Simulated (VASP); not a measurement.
Set up this calculation in VASP 6.6.1, as the native input.

| Property | Result |
| --- | --- |
| Task | single point |
| Functional | LDA |
| Potentials or basis | VASP PAW LDA potentials, release 64 (Cu) |
| Cutoff | 520 eV |
| k mesh | 10 × 10 × 1 |
| Occupations | methfessel-paxton, width 0.2 eV |
| Spin | no spin polarisation |
| Dipole correction | no |
| Further INCAR settings | ALGO = Normal; EDIFF = 1e-07; NBANDS = 42 |

The structure of Cu lies in POSCAR:

```
Cu
1.0
    2.5036600000      0.0000000000      0.0000000000
   -1.2518300000      2.1682300000      0.0000000000
    0.0000000000      0.0000000000     24.5755900000
Cu
6
Direct
    0.0000000000      0.0000000000      0.3737600000
    0.6666666667      0.3333333333      0.2896100000
    0.3333333333      0.6666666667      0.4579900000
    0.0000000000      0.0000000000      0.6262400000
    0.6666666667      0.3333333333      0.5420100000
    0.3333333333      0.6666666667      0.7103900000
```

These files were run (other wordings do the same):

INCAR

```
SYSTEM = Cu
PREC = Accurate
ENCUT = 520
EDIFF = 1E-7
ISMEAR = 1
SIGMA = 0.2
LREAL = .False.
LASPH = .True.
NELM = 80
ALGO = Normal
ISIF = 2
LWAVE = .False.
LCHARG = .False.
NBANDS = 42
```

KPOINTS

```
Automatic mesh
0
Gamma
  10 10 1
  0 0 0
```

Potentials or basis: VASP PAW LDA potentials, release 64 (Cu).

Run with:

```console
$ cat potpaw_LDA.64/Cu/POTCAR > POTCAR
$ mpirun -np 1 vasp_std > vasp.out
```

Results of the run:

```
Largest force          : 0.249 eV/Å
Band gap on the k mesh : zero (bands 33 and 34 overlap by 4.69 eV)
```

Caveat: there is no dipole correction, which matters where the two faces differ.

Wall time 110 s on 1 thread of AMD EPYC 9R45 96-Core Processor (Zen 5) (shared host), peak memory 0.2 GiB.
